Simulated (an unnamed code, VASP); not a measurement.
Mg: VASP beside the unnamed code

Contents of INCAR:

```
SYSTEM = Mg
ALGO = Normal
EDIFF = 1E-6
ENCUT = 600
GGA = PE
GGA_COMPAT = .False.
ISIF = 2
ISMEAR = 0
LASPH = .True.
LCHARG = .False.
LREAL = .False.
LWAVE = .False.
NBANDS = 7
NELM = 120
PREC = Accurate
SIGMA = 0.1
```

Contents of KPOINTS:

```
k-points
0
Gamma
  6 6 4
  0 0 0
```

The input POSCAR:

```
Mg
1.0
    3.1318601073      0.0000000000      0.0000000000
   -1.5659300536      2.7122704140      0.0000000000
    0.0000000000      0.0000000000      5.0248865176
Mg
1
Direct
    0.6666666667      0.3333333333      0.5000000000
```

Input for the unnamed code:

```yaml
crystal:
  lattice:
    - [3.1318601073, 0.0, 0.0]
    - [-1.5659300536, 2.712270414, 0.0]
    - [0.0, 0.0, 5.0248865176]
  atoms:
    - { symbol: Mg, position: [0.6666666667, 0.3333333333, 0.5] }
basis:
  ecutwfc: 420
kpoints:
  mp_grid: { grid: [6, 6, 4] }
hamiltonian:
  xc: pbe
scf:
  occupations: { method: gaussian, width: 0.1 }
output:
  forces: true
  stress: true
  eigenvalues: true
```

Alike in both runs: task single point; functional PBE; k mesh 6 × 6 × 4; occupations gaussian, width 0.1 eV; no spin polarisation.

```csv
,VASP,unnamed code
version,VASP 6.6.1,unnamed code
potentials or method,"VASP PAW PBE potentials, release 64 (Mg), cutoff 600 eV","scalar-relativistic, plane waves, PAW"
valence electrons in the cell,2,10
```

The unnamed code gave:

```
gap on the k mesh at the Fermi level (eV)                     : none
pressure (GPa)                                                : -1.2
traceless stress, the component that is largest in VASP (GPa) : -0.24
```

Problem. Estimate VASP's values.

Solution. gap on the k mesh at the Fermi level (eV): none; pressure (GPa): -1.2; traceless stress, the component that is largest in VASP (GPa): -0.20.

A gap of «none» marks a metal or a gap that the smearing closes. VASP's potentials hold 2 valence electrons a cell and the unnamed code's 10, so a difference there can come from the potentials and not from the codes.

The k mesh is coarse, so the values compare programs but aren't converged.

How long it took:

|  | VASP | unnamed code |
| --- | --- | --- |
| wall time | not given | 1.6 s |
| run on | 1 core | 2 threads |
| processor | AMD EPYC 7R43 (Zen 3) | Intel Xeon Platinum 8375C (Ice Lake) |
| launch command | `mpirun -np 1 vasp_std > vasp.out` | `dft run input.yaml --threads 2 --pin off --max-ram 5120MiB --backend cpu --events-out ev --progress --plain --runs-dir out` |

Each time is that of a single run on a shared host, so it is rough. A time includes anything else that the run computed. The unnamed code was a development build.
